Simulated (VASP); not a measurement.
# AcSb (P-6m2) in VASP: a series of runs

Runs on AcSb. Level: PBE. Tasks: single point, relaxation of shape and atoms at fixed volume.

Everything below comes from runs of VASP 6.6.1. Logs are shortened: lines on timing, memory, paths and dates and some standing lists are left out, and cuts for length are marked.

## 1. The cell of the first run

It takes space group P-6m2 (No. 187, hexagonal). The conventional cell has a = 4.644 Å, b = 4.644 Å, c = 4.252 Å, α = 90.00°, β = 90.00°, γ = 120.00°. Within 4.7 Å of Ac (site symmetry -6m2) lie 6 Sb at 3.42 Å and 8 Ac at 4.25 to 4.64 Å. Sb (site symmetry -6m2) has 6 Ac at 3.42 Å and 8 Sb at 4.25 to 4.64 Å within 4.7 Å.

## 2. Single point, PBE

Contents of INCAR:

```
SYSTEM = AcSb
  PREC = Accurate
  ENCUT = 520
  EDIFF = 1E-7
  ISMEAR = 0
  SIGMA = 0.05
  LREAL = .FALSE.
  LASPH = .TRUE.
  NELM = 100
  ALGO = Normal
  ISIF = 2
  LWAVE = .FALSE.
  LCHARG = .FALSE.
  GGA = PE
  NBANDS = 15
```

Contents of KPOINTS:

```
regular mesh
0
G
  8 8 8
  0 0 0
```

Contents of POSCAR:

```
AcSb
1.0
    4.6441736809     -0.0000000001      0.0000000000
   -2.3220868404      4.0219723873      0.0000000000
    0.0000000000      0.0000000000      4.2522664022
Ac Sb
1 1
Direct
    0.0000000000      0.0000000000      0.0000000000
    0.6666666667      0.3333333333      0.5000000000
```

Potentials or basis: VASP PAW PBE potentials, release 64 (Ac, Sb).

Started as:

```console
$ cat potpaw_PBE.64/Ac/POTCAR potpaw_PBE.64/Sb/POTCAR > POTCAR
$ mpirun -np 1 vasp_std > vasp.out
```

OUTCAR:

```text
SYSTEM = AcSb
   PREC = Accurate
   ENCUT = 520
   EDIFF = 1E-7
   ISMEAR = 0
   LREAL = .FALSE.
   LASPH = .TRUE.
   NELM = 100
   ISIF = 2
   GGA = PE

 ion  position               nearest neighbor table
   1  0.000  0.000  0.000-   2 3.42   2 3.42   2 3.42   2 3.42   2 3.42   2 3.42
   2  0.667  0.333  0.500-   1 3.42   1 3.42   1 3.42   1 3.42   1 3.42   1 3.42

  LATTYP: Found a hexagonal cell.
 ALAT       =     4.6441736809
 C/A-ratio  =     0.9156131304

  Lattice vectors:

 A1 = (   4.6441736809,  -0.0000000001,   0.0000000000)
 A2 = (  -2.3220868404,   4.0219723873,   0.0000000000)
 A3 = (   0.0000000000,   0.0000000000,   4.2522664022)

Analysis of symmetry for initial positions (statically):
=====================================================================
 Subroutine PRICEL returns:
 Original cell was already a primitive cell.

 Routine SETGRP: Setting up the symmetry group for a
 hexagonal supercell.

 Subroutine GETGRP returns: Found 12 space group operations
 (whereof 12 operations were pure point group operations)
 out of a pool of 24 trial point group operations.

The static configuration has the point symmetry D_3h.

Analysis of symmetry for dynamics (positions and initial velocities):
=====================================================================
 Subroutine PRICEL returns:
 Original cell was already a primitive cell.

 Routine SETGRP: Setting up the symmetry group for a
 hexagonal supercell.

 Subroutine GETGRP returns: Found 12 space group operations
 (whereof 12 operations were pure point group operations)
 out of a pool of 24 trial point group operations.

The dynamic configuration has the point symmetry D_3h.

 Subroutine INISYM returns: Found 12 space group operations
 (whereof 12 operations are pure point group operations),
 and found     1 'primitive' translations

----------------------------------------------------------------------------------------

                                     Primitive cell

  volume of cell :      79.4270

  direct lattice vectors                    reciprocal lattice vectors
     4.644173681 -0.000000000  0.000000000     0.215323558  0.124317114  0.000000000
    -2.322086840  4.021972387  0.000000000     0.000000000  0.248634228  0.000000000
     0.000000000  0.000000000  4.252266402     0.000000000  0.000000000  0.235168709

  length of vectors
     4.644173681  4.644173681  4.252266402     0.248634228  0.248634228  0.235168709

  position of ions in fractional coordinates (direct lattice)
     0.000000000  0.000000000  0.000000000
     0.666666667  0.333333333  0.500000000

  ion indices of the primitive-cell ions
   primitive index   ion index
                 1           1
                 2           2

----------------------------------------------------------------------------------------

 KPOINTS: regular mesh

Automatic generation of k-mesh.
 Grid dimensions read from file:
 generate k-points for:    8    8    8

 Generating k-lattice:

  Cartesian coordinates                     Fractional coordinates (reciprocal lattice)
     0.026915445  0.015539639  0.000000000     0.125000000 -0.000000000  0.000000000
     0.000000000  0.031079279  0.000000000    -0.000000000  0.125000000  0.000000000
     0.000000000  0.000000000  0.029396089     0.000000000  0.000000000  0.125000000

  Length of vectors
     0.031079279  0.031079279  0.029396089

  Shift w.r.t. Gamma in fractional coordinates (k-lattice)
     0.000000000  0.000000000  0.000000000

 Subroutine IBZKPT returns following result:
 ===========================================

 Found     50 irreducible k-points:

 Following reciprocal coordinates:
            Coordinates               Weight
  0.000000  0.000000  0.000000      1.000000
  0.125000  0.000000  0.000000      6.000000
  0.250000  0.000000  0.000000      6.000000
  0.375000  0.000000  0.000000      6.000000
  0.500000  0.000000  0.000000      3.000000
  0.125000  0.125000  0.000000      6.000000
[... 16 lines left out ...]
  0.250000  0.000000  0.250000     12.000000
  0.375000  0.000000  0.250000     12.000000
 [... further k-points ...]
   k-points           NKPTS =     50   k-points in BZ     NKDIM =     50   number of bands    NBANDS=     15
   number of dos      NEDOS =    301   number of ions     NIONS =      2
   total plane-waves  NPLWV =  41472
   dimension x,y,z NGX =    36 NGY =   36 NGZ =   32
   dimension x,y,z NGXF=    72 NGYF=   72 NGZF=   64
   ions per type =               1   1
   NGX,Y,Z   is equivalent  to a cutoff of  12.89, 12.89, 12.51 a.u.
   NGXF,Y,Z  is equivalent  to a cutoff of  25.77, 25.77, 25.02 a.u.
 SYSTEM =  AcSb
   PREC   = accura    normal or accurate (medium, high low for compatibility)
   ISTART =      0    job   : 0-new  1-cont  2-samecut
   ICHARG =      2    charge: 1-file 2-atom 10-const
   ISPIN  =      1    spin polarized calculation?
   LNONCOLLINEAR =      F non collinear calculations
   LSORBIT =      F    spin-orbit coupling
   LASPH  =      T    aspherical Exc in radial PAW
   ENCUT  =  520.0 eV  38.22 Ry    6.18 a.u.   8.64  8.64  7.91*2*pi/ulx,y,z
   NELM   =    100;   NELMIN=  2; NELMDL= -5     # of ELM steps
   EDIFF  = 0.1E-06   stopping-criterion for ELM
   LREAL  =      F    real-space projection
   EDIFFG = 0.1E-05   stopping-criterion for IOM
   NSW    =      0    number of steps for IOM
   IBRION =     -1    ionic relax: 0-MD 1-quasi-New 2-CG
   NFREE  =      0    steps in history (QN), initial steepest desc. (CG)
   ISIF   =      2    stress and relaxation
   ISYM   =      2    0-nonsym 1-usesym 2-fastsym
   POTIM  = 0.5000    time-step for ionic-motion
   TEBEG  =    0.0;   TEEND  =   0.0 temperature during run
   PSTRESS=    0.0 pullay stress
   NELECT =      16.0000    total number of electrons
   NUPDOWN=      -1.0000    fix difference up-down
   EMIN   =  10.00;   EMAX   =-10.00  energy-range for DOS
   EFERMI =   0.00;   METHOD = LEGACY
   ISMEAR =     0;   SIGMA  =   0.05  broadening in eV -4-tet -1-fermi 0-gaus
   EFERMI_NEDOS =   21; number of points for ismear=-14 and -15
   IALGO  =     38    algorithm
   IMIX   =      4    mixing-type and parameters
     AMIX     =   0.40;   BMIX     =  1.00
     AMIX_MAG =   1.60;   BMIX_MAG =  1.00
  volume/ion in A,a.u.               =      39.71       268.00
  Fermi-wavevector in a.u.,A,eV,Ry     =   0.959678  1.813528 12.530716  0.920982
  Thomas-Fermi vector in A             =   2.088895
   LORBIT       =      0    0 simple, 1 ext, 2 COOP (PROOUT), +10 PAW based schemes
   GGA     = PE    functional components
   LHFCALC =     F    Hartree Fock is set to
   AEXX    =    0.0000 exact exchange contribution
   IVDW    =     0    specifies the selected vdW correction
   LEPSILON=     F    determine dielectric tensor
   LRPA    =     F    only Hartree local field effects (RPA)
 non-spin polarized calculation
 Gauss-broadening in eV      SIGMA  =   0.05
  energy-cutoff  :      520.00
  volume of cell :       79.43
 maximum number of plane-waves:      2152
 NGX is ok and might be reduce to    36
   NGX = 17   NGY = 17   NGZ = 15

 number of electron      16.0000000 magnetization

 Free energy of the ion-electron system (eV)
  ---------------------------------------------------
  ext. energy  EPLUGINS =         0.00000000
  ---------------------------------------------------
  free energy    TOTEN  =       -10.21390758 eV

  energy without entropy =      -10.21356166  energy(sigma->0) =      -10.21373462

 E-fermi :   5.6126     XC(G=0):  -9.0491

 val. band max:        5.5768357879   @ k =   0.1250   0.0000   0.0000
 cond. band min:       5.6299228750   @ k =   0.5000   0.0000   0.0000
 fundamental gap:      0.0530870872
 Fermi energy:         5.6126147936

 k-point     1 :       0.0000    0.0000    0.0000
  band No.  band energies     occupation
      1     -29.8876      2.00000
      2      -9.5539      2.00000
      3      -9.5539      2.00000
      4      -9.4082      2.00000
      5      -3.4045      2.00000
      6       4.6387      2.00000
      7       4.6387      2.00000
      8       5.4343      2.00000
      9       5.9918      0.00000
     10       7.0998      0.00000
     11       9.0236      0.00000
     12       9.0236      0.00000
     13       9.3136      0.00000
     14       9.3136      0.00000
     15      10.2187      0.00000

 k-point     2 :       0.1250    0.0000    0.0000
  band No.  band energies     occupation
      1     -29.8863      2.00000
      2      -9.6101      2.00000
      3      -9.5648      2.00000
      4      -9.4011      2.00000
      5      -3.2685      2.00000
      6       4.1181      2.00000
      7       4.7359      2.00000
      8       5.5768      1.68845
      9       5.7844      0.00000
     10       7.7876      0.00000
     11       8.4967      0.00000
     12       8.9509      0.00000
     13       9.2266      0.00000
     14       9.5395      0.00000
     15      10.4860      0.00000

 k-point     3 :       0.2500    0.0000    0.0000
  band No.  band energies     occupation
      1     -29.8833      2.00000
      2      -9.7394      2.00000
      3      -9.5911      2.00000
      4      -9.3839      2.00000
      5      -2.9319      2.00000
      6       3.3223      2.00000
      7       4.9674      2.00000
      8       5.3831      2.00000
      9       5.8243      0.00000
     10       7.8081      0.00000
     11       8.9127      0.00000
     12       9.0559      0.00000
     13       9.1779      0.00000
     14       9.6827      0.00000
     15      10.6568      0.00000

 k-point     4 :       0.3750    0.0000    0.0000
  band No.  band energies     occupation
      1     -29.8803      2.00000
      2      -9.8609      2.00000
      3      -9.6171      2.00000
      4      -9.3666      2.00000
      5      -2.5767      2.00000
      6       2.7417      2.00000
      7       5.0632      2.00000
      8       5.1869      2.00000
      9       5.7563      0.00005
     10       8.1364      0.00000
     11       8.9176      0.00000
     12       9.1616      0.00000
     13       9.5395      0.00000
     14      10.0044      0.00000
     15      10.4577      0.00000
[... 307 lines left out ...]
 k-point    22 :       0.1250    0.0000    0.2500
  band No.  band energies     occupation
      1     -29.8794      2.00000
      2      -9.6753      2.00000
      3      -9.5745      2.00000
      4      -9.5391      2.00000
      5      -2.7443      2.00000
      6       3.3749      2.00000
      7       4.5411      2.00000
      8       4.8294      2.00000
      9       6.8395      0.00000
     10       7.5233      0.00000
     11       7.7346      0.00000
     12       8.7468      0.00000
     13       9.3051      0.00000
     14       9.6321      0.00000
     15      10.5765      0.00000

 k-point    23 :       0.2500    0.0000    0.2500
  band No.  band energies     occupation
      1     -29.8765      2.00000
      2      -9.7046      2.00000
      3      -9.6253      2.00000
      4      -9.5630      2.00000
      5      -2.5997      2.00000
      6       3.2862      2.00000
      7       4.2148      2.00000
      8       4.7580      2.00000
      9       6.5040      0.00000
     10       7.8420      0.00000
     11       8.0495      0.00000
     12       9.4581      0.00000
     13       9.7814      0.00000
     14      10.1529      0.00000
     15      10.2382      0.00000

 k-point    24 :       0.3750    0.0000    0.2500
  band No.  band energies     occupation
      1     -29.8735      2.00000
      2      -9.8050      2.00000
      3      -9.5992      2.00000
      4      -9.5866      2.00000
      5      -2.4690      2.00000
      6       2.9808      2.00000
      7       4.2682      2.00000
      8       4.6589      2.00000
      9       6.5158      0.00000
     10       8.0171      0.00000
     11       8.5250      0.00000
     12       9.4850      0.00000
     13      10.3024      0.00000
     14      10.3717      0.00000
     15      10.5948      0.00000

 [... further k-points ...]
[... 5 lines left out ...]
  --------------------------------------------------------------------------------------
  -------------------------------------------------------------------------------------
  Total       -0.0293584     -0.0293584      0.0270064      0.0000000     -0.0000000     -0.0000000
  in kB       -0.5922090     -0.5922090      0.5447646      0.0000000     -0.0000000     -0.0000000
  external PRESSURE =      -0.2132178 kB  Pullay stress =       0.0000000 kB

 VOLUME and BASIS-vectors are now :
 -----------------------------------------------------------------------------
  energy-cutoff  :      520.00
  volume of cell :       79.43
      direct lattice vectors                 reciprocal lattice vectors
     4.644173681 -0.000000000  0.000000000     0.215323558  0.124317114  0.000000000
    -2.322086840  4.021972387  0.000000000     0.000000000  0.248634228  0.000000000
     0.000000000  0.000000000  4.252266402     0.000000000  0.000000000  0.235168709

 POSITION                                       TOTAL-FORCE (eV/Angst)
 -----------------------------------------------------------------------------------
      0.00000      0.00000      0.00000         0.000000     -0.000000      0.000000
      2.32209      1.34066      2.12613        -0.000000      0.000000      0.000000
 -----------------------------------------------------------------------------------
    total drift:                               -0.000000      0.000000     -0.000000

  FREE ENERGIE OF THE ION-ELECTRON SYSTEM (eV)
  ---------------------------------------------------
  free  energy   TOTEN  =       -10.2139075798 eV

  energy  without entropy=      -10.2135616617  energy(sigma->0) =      -10.21373462
```

It took 32 s on 1 thread of AMD EPYC 9R45 (Zen 5), shared host; peak memory 0.21 GiB.

Results:

- Free energy: -10.2139 eV
- Pressure: 0.0 GPa
- Band gap on the k mesh: 0.05 eV (least direct gap 0.21 eV)

Levels at points of the mesh, in eV from the valence-band top:
```tsv
k point	band 4	band 5	band 6	band 7	band 8	band 9	band 10	band 11	band 12	band 13
(0.00, 0.00, 0.00)	-14.99	-8.98	-0.94	-0.94	-0.14	0.41	1.52	3.45	3.45	3.74
(0.50, 0.00, 0.00)	-14.94	-8.00	-3.05	-0.63	-0.31	0.05	3.29	3.41	3.87	3.88
(0.00, 0.00, 0.50)	-15.08	-7.65	-3.70	-0.56	-0.56	1.59	1.59	2.69	2.69	3.01
(0.50, 0.00, 0.50)	-15.14	-8.03	-2.39	-1.67	-1.47	1.26	3.23	4.09	4.39	4.42
```

Caveat: spin-orbit coupling is left out, which moves the levels of the heavy elements. A k mesh can miss the band edges.

## 3. Relaxation of shape and atoms at fixed volume, PBE

Contents of INCAR:

```
SYSTEM = AcSb
PREC = Accurate
ENCUT = 600
EDIFF = 1E-7
ISMEAR = 0
SIGMA = 0.05
LREAL = .False.
LASPH = .True.
NELM = 100
ALGO = Normal
ISIF = 4
LWAVE = .False.
LCHARG = .False.
GGA = PE
IBRION = 2
NSW = 60
EDIFFG = -0.01
```

Contents of KPOINTS:

```
regular mesh
0
Gamma
  8 8 8
  0 0 0
```

Contents of POSCAR:

```
AcSb
1.0
    4.6369030037     -0.0000000001      0.0000000000
   -2.3184515018      4.0156757961      0.0000000000
    0.0000000000      0.0000000000      4.2656119889
Ac Sb
1 1
Direct
    0.0000000000      0.0000000000      0.0000000000
    0.6666666667      0.3333333333      0.5000000000
```

Potentials or basis: VASP PAW PBE potentials, release 64 (Ac, Sb).

Started as:

```console
$ cat potpaw_PBE.64/Ac/POTCAR potpaw_PBE.64/Sb/POTCAR > POTCAR
$ mpirun -np 1 vasp_std > vasp.out
```

It took 60 s on 1 thread of AMD EPYC 9R45 (Zen 5), shared host; peak memory 0.26 GiB.

The run converged. Its results:

```
Free energy               : -10.2139 eV
Energy gained by relaxing : 0.1 meV/atom
Ionic steps               : 2
Pressure after relaxing   : 0.0 GPa
Band gap on the k mesh    : 0.06 eV (least direct gap 0.20 eV)
```

Step by step:
```csv
step,energy change (eV),largest force (eV/Å),pressure (GPa),volume (Å³)
1,0.0000,0.0000,-0.06,79.43
2,-0.0001,0.0000,-0.04,79.43
```

Final structure:
```xyz
2
Lattice="4.6415 0.0000 0.0000 -2.3208 4.0197 0.0000 0.0000 0.0000 4.2571" Properties=species:S:1:pos:R:3 pbc="T T T"
Ac   -2.3208    4.0197    0.0000
Sb    2.3208    1.3399    2.1286
```

Levels at points of the mesh, in eV from the valence-band top:
```
           k point  band 4  band 5  band 6  band 7  band 8  band 9  band 10  band 11  band 12
(0.00, 0.00, 0.00)  -14.99   -8.98   -0.93   -0.93   -0.14    0.41     1.53     3.45     3.45
(0.50, 0.00, 0.00)  -14.94   -7.99   -3.05   -0.64   -0.30    0.06     3.29     3.41     3.88
(0.00, 0.00, 0.50)  -15.08   -7.65   -3.70   -0.55   -0.55    1.59     1.59     2.70     2.70
(0.50, 0.00, 0.50)  -15.14   -8.03   -2.39   -1.67   -1.46    1.25     3.23     4.09     4.40
```

Caveat: spin-orbit coupling is left out, which moves the levels of the heavy elements. A k mesh can miss the band edges.

## 4. Single point, PBE

This run uses another cell than the first one, of 45.82 Å³/atom.

Contents of INCAR:

```
SYSTEM = AcSb
  PREC = Accurate
  ENCUT = 520
  EDIFF = 1E-6
  ISMEAR = 0
  SIGMA = 0.05
  LREAL = .FALSE.
  LASPH = .TRUE.
  NELM = 100
  ALGO = Normal
  ISIF = 2
  LWAVE = .FALSE.
  LCHARG = .FALSE.
  GGA = PE
  NBANDS = 15
```

Contents of KPOINTS:

```
Automatic mesh
0
G
  6 6 4
  0 0 0
```

Contents of POSCAR:

```
AcSb
1.0
    4.7685281941      0.0000000000      0.0000000000
   -2.3842640969      4.1296665547      0.0000000000
    0.0000000000      0.0000000000      4.6538472648
Ac Sb
1 1
Direct
    0.0000000000      0.0000000000      0.0000000000
    0.6666666667      0.3333333333      0.5000000000
```

Started as:

```console
$ cat potpaw_PBE.64/Ac/POTCAR potpaw_PBE.64/Sb/POTCAR > POTCAR
$ mpirun -np 1 vasp_std > vasp.out
```

Run time: 21 s. Hardware: 1 thread of AMD EPYC 9R45 (Zen 5), shared host; peak memory 0.19 GiB.

Results (log left out):

- Free energy: -9.8992 eV
- Pressure: -5.1 GPa
- Band gap on the k mesh: 0.14 eV (least direct gap 0.16 eV)

Stress tensor (GPa, compression positive):
```
-3.35  0.00  0.00
 0.00 -3.35  0.00
 0.00  0.00 -8.73
```

Levels at points of the mesh, in eV from the valence-band top:
```csv
k point,band 5,band 6,band 7,band 8,band 9,band 10,band 11,band 12
"(0.00, 0.00, 0.00)",-8.36,-0.39,-0.39,-0.02,0.14,1.51,3.32,3.32
"(0.50, 0.00, 0.00)",-7.65,-2.53,-0.69,0.00,0.39,2.92,3.22,3.52
"(0.00, 0.00, 0.50)",-7.55,-3.22,-0.05,-0.05,1.63,1.63,2.83,2.91
"(0.50, 0.00, 0.50)",-7.64,-1.95,-1.40,-0.88,1.10,3.06,3.89,3.94
```

Caveat: the stress differs along the axes, from -9 to -3 GPa; spin-orbit coupling is left out, which moves the levels of the heavy elements. A k mesh can miss the band edges.

## 5. The runs side by side

```tsv
task	cell	k mesh	cutoff (eV)	gap on the mesh (eV)	pressure (GPa)
single point	a = 4.644, b = 4.644, c = 4.252 Å, angles 90.0, 90.0, 120.0°, 2 atoms	8 × 8 × 8	520	0.05	0.0
relaxation of shape and atoms at fixed volume	relaxed from a = 4.637, b = 4.637, c = 4.266 Å, angles 90.0, 90.0, 120.0°, 2 atoms	8 × 8 × 8	600	0.06	0.0
single point	a = 4.769, b = 4.769, c = 4.654 Å, angles 90.0, 90.0, 120.0°, 2 atoms	6 × 6 × 4	520	0.14	-5.1
```

Alike in all rows: level PBE; potentials or basis VASP PAW PBE potentials, release 64 (Ac, Sb); no spin polarisation; smearing gaussian 0.05 eV.

Caveats: spin-orbit coupling is left out, which moves the levels of the heavy elements; the stress differs along the axes, from -9 to -3 GPa (at least some runs).

Total energies depend on the potentials used, so only differences within one code and one set of settings carry meaning.
